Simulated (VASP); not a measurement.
Here is a VASP 6.6.1 calculation.

File INCAR:

```
ALGO = Normal
EDIFF = 1E-7
ENCUT = 520
GGA = PS
ISIF = 2
ISMEAR = 0
LASPH = T
LCHARG = F
LREAL = F
LWAVE = F
NBANDS = 17
NELM = 100
PREC = Accurate
SIGMA = 0.1
```

Contents of KPOINTS:

```
k-points
0
Gamma
  1 1 1
```

The input POSCAR:

```
Al2Ru
1.0
   -1.5807629707      1.5969807111      4.2558240651
    1.5463810982     -1.5467208207      4.2245396220
    1.5614469953      1.5274048453     -4.2372475064
Al Ru
2 1
Direct
    0.6367552543      0.6869735162      0.0161113137
    0.3120922035      0.3647170365      0.0264437770
    0.0003896391     -0.0061878737      0.0201273540
```

Potentials or basis: VASP PAW PBE potentials, release 64 (Al, Ru_pv).

Launch:

```sh
$ cat potpaw_PBE.64/Al/POTCAR potpaw_PBE.64/Ru_pv/POTCAR > POTCAR
$ mpirun -np 1 vasp_gam > vasp.out
```

Task: What does it give for the pressure?

Result: 8.0 GPa.

Task: Predict the band gap on the k mesh.

Result: 1.06 eV.

Task: Predict the largest force.

Result: 3.964 eV/Å.

Forces in eV/Å, atoms in the order of the input:
```
Al  -0.153  0.399 -3.858
Al  -0.329  0.070  3.949
Ru   0.482 -0.469 -0.092
```

Caveat: the k points lie up to 2.87 Å⁻¹ apart; the PAW data sets were made with another functional, which shifts forces and pressure a little. A k mesh can miss the band edges.

The PBEsol single point behind this (3 atoms in its input) needed 3.7 s of wall time on one MPI rank of Intel Xeon 6975P-C (Granite Rapids). The host was shared with other jobs.
